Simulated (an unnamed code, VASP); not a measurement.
**Two plane-wave programs on Mg5ZnO6**

```
Mg Zn O
1.0
     3.01862    0.00000    0.00000
     0.00000    3.01862    0.00000
     0.00000    0.00000   12.79928
Mg Zn O
5 1 6
Cartesian
  0.0000 0.0000 8.5190
  1.5093 1.5093 6.3996
  0.0000 0.0000 4.2803
  1.5093 1.5093 2.1350
  1.5093 1.5093 10.6642
  0.0000 0.0000 0.0000
  0.0000 0.0000 6.3996
  1.5093 1.5093 4.2753
  0.0000 0.0000 2.1643
  1.5093 1.5093 0.0000
  0.0000 0.0000 10.6350
  1.5093 1.5093 8.5240
```

Alike in both runs: functional PBE; k mesh 8 × 8 × 2; occupations gaussian, width 0.02 eV; no spin polarisation.

The unnamed code relaxed the structure, and its values are those at the end. VASP's run is a single point on that final structure, the one shown.

|  | VASP | unnamed code |
| --- | --- | --- |
| version | VASP 6.6.1 | unnamed code |
| potentials or method | VASP PAW PBE potentials, release 64 (Mg, Zn, O) | scalar-relativistic, plane waves, PAW |
| plane-wave cutoff (eV) | 520 | 420 |
| valence electrons in the cell | 58 | 98 |

```tsv
	VASP	unnamed code	unnamed code less VASP
gap on the k mesh at the Fermi level (eV)	2.65	2.68	+0.028
least direct gap on the mesh (eV)	3.45	3.47	+0.018
pressure (GPa)	-0.5	0.0	+0.45
rms of the force components (eV/Å)	0.008	0.001	-0.0066
```

VASP's potentials hold 58 valence electrons a cell and the unnamed code's 98, so a difference there can come from the potentials and not from the codes.

How long it took:

|  | unnamed code | VASP |
| --- | --- | --- |
| wall time | 88 s | not given |
| run on | 1 thread | 1 core |
| processor | Intel Xeon at 2.5 GHz (Skylake/Cascade Lake) | AMD EPYC 7R13 (Zen 3) |
| launch command | `dft run input.yaml --threads 1 --pin off --max-ram 2560MiB --backend cpu --events-out ev --progress --plain --runs-dir out` | `mpirun -np 1 vasp_std > vasp.out` |

Each time is that of a single run on a host shared with other jobs, which can slow it. The unnamed code's time covers its whole relaxation, of 3 steps. The unnamed code was a development build. These times show the scale of the cost.
